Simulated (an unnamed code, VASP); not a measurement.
Ti2Al3Ru in VASP and in the unnamed code

The input INCAR:

```
ALGO     = Fast           # electronic algorithm
EDIFF    = 1E-6           # SCF threshold, eV
EDIFFG   = -0.04          # ionic threshold
ENCUT    = 600            # plane-wave cutoff, eV
GGA      = PE             # functional
IBRION   = 2              # ionic algorithm
ISIF     = 3              # what is computed and relaxed
ISMEAR   = 0              # smearing method
LASPH    = True           # aspherical terms in the spheres
LCHARG   = False          # write CHGCAR
LREAL    = False          # projectors in reciprocal space
LWAVE    = False          # write WAVECAR
NELM     = 80             # most SCF steps
NSW      = 90             # ionic steps
PREC     = Accurate       # precision mode
SIGMA    = 0.1            # smearing width, eV
```

Contents of KPOINTS:

```
k-points
0
Gamma
  4 4 4
```

Contents of POSCAR:

```
Ti2Al3Ru
1.0
    2.7503408200     -3.9549351700      0.0000000000
    2.7503408200      3.9549351700      0.0000000000
    0.0000000000      0.0000000000      3.9109120400
Ti Al Ru
2 3 1
Direct
    0.5000000000      0.5000000000      0.0000000000
    0.0000000000      0.0000000000      0.0000000000
    0.7391538700      0.2608461300      0.0000000000
    0.2608461300      0.7391538700      0.0000000000
    0.5000000000      0.5000000000      0.5000000000
    0.0000000000      0.0000000000      0.5000000000
```

Input for the unnamed code:

```yaml
crystal:
  lattice:
    - [2.75034082, -3.95493517, 0.0]
    - [2.75034082, 3.95493517, 0.0]
    - [0.0, 0.0, 3.91091204]
  atoms:
    - { symbol: Ti, position: [0.5, 0.5, 0.0] }
    - { symbol: Ti, position: [0.0, 0.0, 0.0] }
    - { symbol: Al, position: [0.73915387, 0.26084613, 0.0] }
    - { symbol: Al, position: [0.26084613, 0.73915387, 0.0] }
    - { symbol: Al, position: [0.5, 0.5, 0.5] }
    - { symbol: Ru, position: [0.0, 0.0, 0.5] }
basis:
  ecutwfc: 420
kpoints:
  mp_grid: { grid: [4, 4, 4] }
hamiltonian:
  xc: pbe
scf:
  occupations: { method: gaussian, width: 0.1 }
  lower_state_search: "off"
output:
  forces: true
  stress: true
  eigenvalues: true
relax:
  adjacent_minimum: "off"
  f_tol: 0.04
  max_steps: 70
  cell: { stress_tol: 0.4 }
```

Alike in both runs: task relaxation of cell and atoms; functional PBE; k mesh 4 × 4 × 4; occupations gaussian, width 0.1 eV; no spin polarisation.

```csv
,VASP,unnamed code
version,VASP 6.6.1,unnamed code
potentials or method,"VASP PAW PBE potentials, release 64 (Ti_sv, Al, Ru_pv), cutoff 600 eV","scalar-relativistic, plane waves, PAW"
valence electrons in the cell,47,49
```

|  | VASP | unnamed code | unnamed code less VASP |
| --- | --- | --- | --- |
| gap on the k mesh at the Fermi level, each at its own relaxed structure (eV) | none | none | - |
| relaxed volume (Å³/atom) | 21.91 | 22.04 | +0.131 |
| relaxed cell length with the largest relative difference (Å) | 5.836 | 5.858 | +0.0221 |

A gap of «none» marks a metal or a gap that the smearing closes. VASP's potentials hold 47 valence electrons a cell and the unnamed code's 49, so a difference there can come from the potentials and not from the codes.

The k mesh is coarse, so the values compare programs but aren't converged. Noted on VASP's run: the volume moved by over 15 %.

Run times:

- unnamed code: 69 s of wall time on 1 thread of an Arm Neoverse V1, started by `dft run input.yaml --threads 1 --pin off --max-ram 2560MiB --backend cpu --events-out ev --progress --plain --runs-dir out`.

Each time is that of a single run on a shared host, so it is rough. The unnamed code's time covers its whole relaxation, of 14 steps. The unnamed code was a development build.
